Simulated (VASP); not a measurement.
# BaF2 (Fm-3m) in VASP: further runs

Runs on BaF2. Level: PBE. Tasks: single point.

All numbers are computed with VASP 6.6.1; they aren't measurements. Logs are shortened: lines on timing, memory, paths and dates and some standing lists are left out, and cuts for length are marked.

### Step 1. The cell of the first run

Symmetry: Fm-3m, No. 225, cubic system. The conventional cell has a = 6.246 Å, b = 6.246 Å, c = 6.246 Å, α = 90.00°, β = 90.00°, γ = 90.00°. Ba (site symmetry m-3m) has 8 F at 2.70 Å within 3.6 Å. F (site symmetry -43m) has 4 Ba at 2.70 Å and 6 F at 3.12 Å within 3.6 Å.

### Step 2. Single point, PBE

Input file INCAR:

```
SYSTEM = BaF2
PREC = Accurate
ENCUT = 600
EDIFF = 1E-6
ISMEAR = 0
SIGMA = 0.02
LREAL = .False.
LASPH = .True.
NELM = 120
ALGO = Normal
ISIF = 2
LWAVE = .False.
LCHARG = .False.
GGA = PE
NBANDS = 19
GGA_COMPAT = .False.
```

Input file KPOINTS:

```
regular mesh
0
Gamma
  6 6 6
  0 0 0
```

Input file POSCAR:

```
BaF2
1.0
    0.0000000000      3.1230009549      3.1230009549
    3.1230009549      0.0000000000      3.1230009549
    3.1230009549      3.1230009549      0.0000000000
Ba F
1 2
Direct
    0.0000000000      0.0000000000      0.0000000000
    0.2500000000      0.2500000000      0.2500000000
    0.7500000000      0.7500000000      0.7500000000
```

Potentials or basis: VASP PAW PBE potentials, release 64 (Ba_sv, F).

Command:

```console
cat potpaw_PBE.64/Ba_sv/POTCAR potpaw_PBE.64/F/POTCAR > POTCAR
mpirun -np 1 vasp_std > vasp.out
```

OUTCAR:

```text
SYSTEM = BaF2
   PREC = Accurate
   ENCUT = 600
   EDIFF = 1E-6
   ISMEAR = 0
   LREAL = .False.
   LASPH = .True.
   NELM = 120
   ISIF = 2
   GGA = PE

 ion  position               nearest neighbor table
   1  0.000  0.000  0.000-   3 2.70   3 2.70   3 2.70   2 2.70   3 2.70   2 2.70   2 2.70   2 2.70

   2  0.250  0.250  0.250-   1 2.70   1 2.70   1 2.70   1 2.70
   3  0.750  0.750  0.750-   1 2.70   1 2.70   1 2.70   1 2.70

  LATTYP: Found a face centered cubic cell.
 ALAT       =     6.2460019098

  Lattice vectors:

 A1 = (   0.0000000000,   3.1230009549,   3.1230009549)
 A2 = (   3.1230009549,   0.0000000000,   3.1230009549)
 A3 = (   3.1230009549,   3.1230009549,   0.0000000000)

Analysis of symmetry for initial positions (statically):
=====================================================================
 Subroutine PRICEL returns:
 Original cell was already a primitive cell.

 Routine SETGRP: Setting up the symmetry group for a
 face centered cubic supercell.

 Subroutine GETGRP returns: Found 48 space group operations
 (whereof 48 operations were pure point group operations)
 out of a pool of 48 trial point group operations.

The static configuration has the point symmetry O_h .

Analysis of symmetry for dynamics (positions and initial velocities):
=====================================================================
 Subroutine PRICEL returns:
 Original cell was already a primitive cell.

 Routine SETGRP: Setting up the symmetry group for a
 face centered cubic supercell.

 Subroutine GETGRP returns: Found 48 space group operations
 (whereof 48 operations were pure point group operations)
 out of a pool of 48 trial point group operations.

The dynamic configuration has the point symmetry O_h .

 Subroutine INISYM returns: Found 48 space group operations
 (whereof 48 operations are pure point group operations),
 and found     1 'primitive' translations

----------------------------------------------------------------------------------------

                                     Primitive cell

  volume of cell :      60.9181

  direct lattice vectors                    reciprocal lattice vectors
     0.000000000  3.123000955  3.123000955    -0.160102417  0.160102417  0.160102417
     3.123000955  0.000000000  3.123000955     0.160102417 -0.160102417  0.160102417
     3.123000955  3.123000955  0.000000000     0.160102417  0.160102417 -0.160102417

  length of vectors
     4.416590306  4.416590306  4.416590306     0.277305520  0.277305520  0.277305520

  position of ions in fractional coordinates (direct lattice)
     0.000000000  0.000000000  0.000000000
     0.250000000  0.250000000  0.250000000
     0.750000000  0.750000000  0.750000000

  ion indices of the primitive-cell ions
   primitive index   ion index
                 1           1
                 2           2
                 3           3

----------------------------------------------------------------------------------------

 KPOINTS: regular mesh

Automatic generation of k-mesh.
 Grid dimensions read from file:
 generate k-points for:    6    6    6

 Generating k-lattice:

  Cartesian coordinates                     Fractional coordinates (reciprocal lattice)
    -0.026683736  0.026683736  0.026683736     0.166666667  0.000000000  0.000000000
     0.026683736 -0.026683736  0.026683736     0.000000000  0.166666667  0.000000000
     0.026683736  0.026683736 -0.026683736     0.000000000  0.000000000  0.166666667

  Length of vectors
     0.046217587  0.046217587  0.046217587

  Shift w.r.t. Gamma in fractional coordinates (k-lattice)
     0.000000000  0.000000000  0.000000000

 Subroutine IBZKPT returns following result:
 ===========================================

 Found     16 irreducible k-points:

 Following reciprocal coordinates:
            Coordinates               Weight
  0.000000  0.000000  0.000000      1.000000
  0.166667  0.000000  0.000000      8.000000
  0.333333  0.000000  0.000000      8.000000
  0.500000  0.000000  0.000000      4.000000
  0.166667  0.166667  0.000000      6.000000
  0.333333  0.166667  0.000000     24.000000
[... 8 lines left out ...]
 -0.333333  0.333333  0.166667     24.000000
 -0.333333  0.500000  0.166667     12.000000
   k-points           NKPTS =     16   k-points in BZ     NKDIM =     16   number of bands    NBANDS=     19
   number of dos      NEDOS =    301   number of ions     NIONS =      3
   total plane-waves  NPLWV =  46656
   dimension x,y,z NGX =    36 NGY =   36 NGZ =   36
   dimension x,y,z NGXF=    72 NGYF=   72 NGZF=   72
   ions per type =               1   2
   NGX,Y,Z   is equivalent  to a cutoff of  13.55, 13.55, 13.55 a.u.
   NGXF,Y,Z  is equivalent  to a cutoff of  27.10, 27.10, 27.10 a.u.
 SYSTEM =  BaF2
   PREC   = accura    normal or accurate (medium, high low for compatibility)
   ISTART =      0    job   : 0-new  1-cont  2-samecut
   ICHARG =      2    charge: 1-file 2-atom 10-const
   ISPIN  =      1    spin polarized calculation?
   LNONCOLLINEAR =      F non collinear calculations
   LSORBIT =      F    spin-orbit coupling
   LASPH  =      T    aspherical Exc in radial PAW
   ENCUT  =  600.0 eV  44.10 Ry    6.64 a.u.   8.82  8.82  8.82*2*pi/ulx,y,z
   NELM   =    120;   NELMIN=  2; NELMDL= -5     # of ELM steps
   EDIFF  = 0.1E-05   stopping-criterion for ELM
   LREAL  =      F    real-space projection
   EDIFFG = 0.1E-04   stopping-criterion for IOM
   NSW    =      0    number of steps for IOM
   IBRION =     -1    ionic relax: 0-MD 1-quasi-New 2-CG
   NFREE  =      0    steps in history (QN), initial steepest desc. (CG)
   ISIF   =      2    stress and relaxation
   ISYM   =      2    0-nonsym 1-usesym 2-fastsym
   POTIM  = 0.5000    time-step for ionic-motion
   TEBEG  =    0.0;   TEEND  =   0.0 temperature during run
   PSTRESS=    0.0 pullay stress
   NELECT =      24.0000    total number of electrons
   NUPDOWN=      -1.0000    fix difference up-down
   EMIN   =  10.00;   EMAX   =-10.00  energy-range for DOS
   EFERMI =   0.00;   METHOD = LEGACY
   ISMEAR =     0;   SIGMA  =   0.02  broadening in eV -4-tet -1-fermi 0-gaus
   EFERMI_NEDOS =   21; number of points for ismear=-14 and -15
   IALGO  =     38    algorithm
   IMIX   =      4    mixing-type and parameters
     AMIX     =   0.40;   BMIX     =  1.00
     AMIX_MAG =   1.60;   BMIX_MAG =  1.00
  volume/ion in A,a.u.               =      20.31       137.03
  Fermi-wavevector in a.u.,A,eV,Ry     =   1.200134  2.267925 19.596770  1.440322
  Thomas-Fermi vector in A             =   2.335978
   LORBIT       =      0    0 simple, 1 ext, 2 COOP (PROOUT), +10 PAW based schemes
   GGA     = PE    functional components
   LHFCALC =     F    Hartree Fock is set to
   AEXX    =    0.0000 exact exchange contribution
   IVDW    =     0    specifies the selected vdW correction
   LEPSILON=     F    determine dielectric tensor
   LRPA    =     F    only Hartree local field effects (RPA)
 non-spin polarized calculation
 Gauss-broadening in eV      SIGMA  =   0.02
  energy-cutoff  :      600.00
  volume of cell :       60.92
 maximum number of plane-waves:      2085
   NGX = 17   NGY = 17   NGZ = 17

 number of electron      24.0000013 magnetization

 Free energy of the ion-electron system (eV)
  ---------------------------------------------------
  ext. energy  EPLUGINS =         0.00000000
  ---------------------------------------------------
  free energy    TOTEN  =       -17.12816698 eV

  energy without entropy =      -17.12816698  energy(sigma->0) =      -17.12816698

 E-fermi :  -1.9650     XC(G=0):  -8.5998

 val. band max:       -2.1702555089   @ k =  -0.1667   0.1667   0.0000
 cond. band min:       4.5066420466   @ k =   0.0000   0.0000   0.0000
 fundamental gap:      6.6768975555
 Fermi energy:        -1.9650069695

 k-point     1 :       0.0000    0.0000    0.0000
  band No.  band energies     occupation
      1     -25.3197      2.00000
      2     -21.0596      2.00000
      3     -21.0385      2.00000
      4     -10.1870      2.00000
      5     -10.1870      2.00000
      6     -10.1870      2.00000
[... 11 lines left out ...]
     18       9.0491      0.00000
     19      13.1360      0.00000

 k-point     2 :       0.1667    0.0000    0.0000
  band No.  band energies     occupation
      1     -25.2754      2.00000
      2     -21.0988      2.00000
      3     -21.0785      2.00000
      4     -10.2302      2.00000
      5     -10.2244      2.00000
      6     -10.2244      2.00000
[... 11 lines left out ...]
     18       9.0765      0.00000
     19      12.1001      0.00000

 k-point     3 :       0.3333    0.0000    0.0000
  band No.  band energies     occupation
      1     -25.1826      2.00000
      2     -21.2213      2.00000
      3     -21.1194      2.00000
      4     -10.3048      2.00000
      5     -10.2965      2.00000
      6     -10.2965      2.00000
[... 11 lines left out ...]
     18       9.1719      0.00000
     19      11.1597      0.00000

 k-point     4 :       0.5000    0.0000    0.0000
  band No.  band energies     occupation
      1     -25.1338      2.00000
      2     -21.2860      2.00000
      3     -21.1390      2.00000
      4     -10.3370      2.00000
      5     -10.3313      2.00000
      6     -10.3313      2.00000
[... 11 lines left out ...]
     18       9.2475      0.00000
     19      11.4927      0.00000

 k-point     5 :       0.1667    0.1667    0.0000
  band No.  band energies     occupation
      1     -25.2605      2.00000
      2     -21.1145      2.00000
      3     -21.0890      2.00000
      4     -10.2813      2.00000
      5     -10.2813      2.00000
      6     -10.1550      2.00000
[... 11 lines left out ...]
     18       9.1526      0.00000
     19      13.1691      0.00000

 k-point     6 :       0.3333    0.1667    0.0000
  band No.  band energies     occupation
      1     -25.1831      2.00000
      2     -21.2064      2.00000
      3     -21.1328      2.00000
      4     -10.3630      2.00000
      5     -10.3618      2.00000
      6     -10.1755      2.00000
[... 11 lines left out ...]
     18       9.3182      0.00000
     19      11.8193      0.00000

 k-point     7 :       0.5000    0.1667    0.0000
  band No.  band energies     occupation
      1     -25.1181      2.00000
      2     -21.2770      2.00000
      3     -21.1748      2.00000
      4     -10.3913      2.00000
      5     -10.3865      2.00000
      6     -10.2608      2.00000
[... 11 lines left out ...]
     18       9.7112      0.00000
     19      11.4493      0.00000

 k-point     8 :      -0.3333    0.1667    0.0000
  band No.  band energies     occupation
      1     -25.1346      2.00000
      2     -21.2518      2.00000
      3     -21.1720      2.00000
      4     -10.3454      2.00000
      5     -10.3329      2.00000
      6     -10.3272      2.00000
[... 11 lines left out ...]
     18       9.7557      0.00000
     19      11.5012      0.00000

 k-point     9 :      -0.1667    0.1667    0.0000
  band No.  band energies     occupation
      1     -25.2144      2.00000
      2     -21.1623      2.00000
      3     -21.1228      2.00000
      4     -10.3132      2.00000
      5     -10.2644      2.00000
      6     -10.2514      2.00000
[... 11 lines left out ...]
     18       9.3345      0.00000
     19      11.8820      0.00000

 k-point    10 :       0.3333    0.3333    0.0000
  band No.  band energies     occupation
      1     -25.1354      2.00000
      2     -21.2732      2.00000
      3     -21.1471      2.00000
      4     -10.4592      2.00000
      5     -10.4592      2.00000
      6     -10.0841      2.00000
[... 11 lines left out ...]
     18       9.4217      0.00000
     19      13.0054      0.00000

 k-point    11 :       0.5000    0.3333    0.0000
  band No.  band energies     occupation
      1     -25.0858      2.00000
      2     -21.3157      2.00000
      3     -21.1896      2.00000
      4     -10.4953      2.00000
      5     -10.4925      2.00000
      6     -10.1168      2.00000
[... 11 lines left out ...]
     18      10.5580      0.00000
     19      11.9752      0.00000

 k-point    12 :      -0.3333    0.3333    0.0000
  band No.  band energies     occupation
      1     -25.0855      2.00000
      2     -21.2718      2.00000
      3     -21.2355      2.00000
      4     -10.4420      2.00000
      5     -10.4314      2.00000
      6     -10.2364      2.00000
[... 11 lines left out ...]
     18      10.9563      0.00000
     19      12.2412      0.00000

 k-point    13 :       0.5000    0.5000    0.0000
  band No.  band energies     occupation
      1     -25.0690      2.00000
      2     -21.3562      2.00000
      3     -21.1758      2.00000
      4     -10.5435      2.00000
      5     -10.5435      2.00000
      6     -10.0451      2.00000
[... 11 lines left out ...]
     18      10.5262      0.00000
     19      12.4589      0.00000

 k-point    14 :       0.5000    0.3333    0.1667
  band No.  band energies     occupation
      1     -25.1187      2.00000
      2     -21.2610      2.00000
      3     -21.1893      2.00000
      4     -10.4575      2.00000
      5     -10.3817      2.00000
      6     -10.2015      2.00000
[... 11 lines left out ...]
     18      10.0638      0.00000
     19      12.1110      0.00000

 k-point    15 :      -0.3333    0.3333    0.1667
  band No.  band energies     occupation
      1     -25.0855      2.00000
      2     -21.2721      2.00000
      3     -21.2351      2.00000
      4     -10.5035      2.00000
      5     -10.3035      2.00000
      6     -10.3028      2.00000
[... 11 lines left out ...]
     18      11.0505      0.00000
     19      11.6273      0.00000

 k-point    16 :      -0.3333    0.5000    0.1667
  band No.  band energies     occupation
      1     -25.0690      2.00000
      2     -21.3122      2.00000
      3     -21.2220      2.00000
      4     -10.5542      2.00000
      5     -10.4178      2.00000
      6     -10.1686      2.00000
[... 11 lines left out ...]
     18      12.0570      0.00000
     19      12.2837      0.00000

------------------------ aborting loop because EDIFF is reached ----------------------------------------

  FORCE on cell =-STRESS in cart. coord.  units (eV):
  Direction    XX          YY          ZZ          XY          YZ          ZX
  --------------------------------------------------------------------------------------
  -------------------------------------------------------------------------------------
  Total        0.3469474      0.3469474      0.3469474      0.0000000      0.0000000     -0.0000000
  in kB        9.1248937      9.1248937      9.1248937      0.0000000      0.0000000     -0.0000000
  external PRESSURE =       9.1248937 kB  Pullay stress =       0.0000000 kB

 VOLUME and BASIS-vectors are now :
 -----------------------------------------------------------------------------
  energy-cutoff  :      600.00
  volume of cell :       60.92
      direct lattice vectors                 reciprocal lattice vectors
     0.000000000  3.123000955  3.123000955    -0.160102417  0.160102417  0.160102417
     3.123000955  0.000000000  3.123000955     0.160102417 -0.160102417  0.160102417
     3.123000955  3.123000955  0.000000000     0.160102417  0.160102417 -0.160102417

 POSITION                                       TOTAL-FORCE (eV/Angst)
 -----------------------------------------------------------------------------------
      0.00000      0.00000      0.00000        -0.000000     -0.000000     -0.000000
      1.56150      1.56150      1.56150         0.000000      0.000000      0.000000
      4.68450      4.68450      4.68450        -0.000000     -0.000000     -0.000000
 -----------------------------------------------------------------------------------
    total drift:                                0.000000      0.000000      0.000000

  FREE ENERGIE OF THE ION-ELECTRON SYSTEM (eV)
  ---------------------------------------------------
  free  energy   TOTEN  =       -17.1281669844 eV

  energy  without entropy=      -17.1281669844  energy(sigma->0) =      -17.12816698
```

It took 11 s on 1 thread of Intel Xeon 6975P-C (Granite Rapids), shared host; peak memory 0.2 GiB.

What came out:

```yaml
Free_energy: -17.1282 eV
Pressure: 0.9 GPa
Band_gap_on_the_k_mesh: 6.68 eV, indirect (least direct gap 6.73 eV)
```

Caveat: spin-orbit coupling is left out, which moves the levels of the heavy elements. A k mesh can miss the band edges.

### Step 3. Single point, PBE (volume scaled by 1.03)

Input file INCAR:

```
SYSTEM = BaF2
  PREC = Accurate
  ENCUT = 600
  EDIFF = 1E-6
  ISMEAR = 0
  SIGMA = 0.02
  LREAL = .False.
  LASPH = .True.
  NELM = 120
  ALGO = Normal
  ISIF = 2
  LWAVE = .False.
  LCHARG = .False.
  GGA = PE
  NBANDS = 19
  GGA_COMPAT = .False.
```

Input file KPOINTS:

```
Automatic mesh
0
Gamma
  6 6 6
  0 0 0
```

Input file POSCAR:

```
BaF2
1.0
    0.0000000000      3.1539237675      3.1539237675
    3.1539237675      0.0000000000      3.1539237675
    3.1539237675      3.1539237675      0.0000000000
Ba F
1 2
Direct
    0.0000000000      0.0000000000      0.0000000000
    0.2500000000      0.2500000000      0.2500000000
    0.7500000000      0.7500000000      0.7500000000
```

Potentials or basis: VASP PAW PBE potentials, release 64 (Ba_sv, F).

Command:

```console
cat potpaw_PBE.64/Ba_sv/POTCAR potpaw_PBE.64/F/POTCAR > POTCAR
mpirun -np 1 vasp_std > vasp.out
```

Wall time 10 s (1 thread of Intel Xeon 6975P-C (Granite Rapids), shared host); peak memory 0.2 GiB.

It converged, with:

```yaml
Free_energy: -17.1324 eV
Pressure: -0.7 GPa
Band_gap_on_the_k_mesh: 6.54 eV, indirect (least direct gap 6.59 eV)
```

Levels at points of the mesh, in eV from the valence-band top:
```tsv
k point	band 10	band 11	band 12	band 13	band 14	band 15
(0.00, 0.00, 0.00)	-0.05	-0.05	-0.05	6.54	8.99	8.99
(0.50, 0.00, 0.00)	-0.34	-0.16	-0.16	8.80	8.97	8.97
(0.50, 0.50, 0.00)	-0.29	-0.29	-0.08	7.15	8.74	10.35
```

Caveat: spin-orbit coupling is left out, which moves the levels of the heavy elements. A k mesh can miss the band edges.

### Step 4. Single point, PBE (volume scaled by 1.06)

Input file INCAR:

```
SYSTEM = BaF2
PREC = Accurate ; ENCUT = 600
EDIFF = 1E-6 ; ISMEAR = 0
SIGMA = 0.02 ; LREAL = .FALSE.
LASPH = .TRUE. ; NELM = 120
ALGO = Normal ; ISIF = 2
LWAVE = .FALSE. ; LCHARG = .FALSE.
GGA = PE ; NBANDS = 19
GGA_COMPAT = .FALSE.
```

Input file KPOINTS:

```
Automatic mesh
0
G
  6 6 6
  0 0 0
```

Input file POSCAR:

```
BaF2
1.0
    0.0000000000      3.1842518180      3.1842518180
    3.1842518180      0.0000000000      3.1842518180
    3.1842518180      3.1842518180      0.0000000000
Ba F
1 2
Direct
    0.0000000000      0.0000000000      0.0000000000
    0.2500000000      0.2500000000      0.2500000000
    0.7500000000      0.7500000000      0.7500000000
```

Command:

```console
cat potpaw_PBE.64/Ba_sv/POTCAR potpaw_PBE.64/F/POTCAR > POTCAR
mpirun -np 1 vasp_std > vasp.out
```

Wall time 12 s (1 thread of Intel Xeon 6975P-C (Granite Rapids), shared host); peak memory 0.2 GiB.

Results (log left out):

```yaml
Free_energy: -17.1195 eV
Pressure: -2.1 GPa
Band_gap_on_the_k_mesh: 6.42 eV, indirect (least direct gap 6.46 eV)
```

Levels at points of the mesh, in eV from the valence-band top:
```
           k point  band 10  band 11  band 12  band 13  band 14  band 15
(0.00, 0.00, 0.00)    -0.04    -0.04    -0.04     6.42     8.87     8.87
(0.50, 0.00, 0.00)    -0.33    -0.16    -0.16     8.63     8.84     8.84
(0.50, 0.50, 0.00)    -0.26    -0.26    -0.06     7.09     8.60    10.17
```

Caveat: spin-orbit coupling is left out, which moves the levels of the heavy elements. A k mesh can miss the band edges.

(Continued in part 2 of 2.)
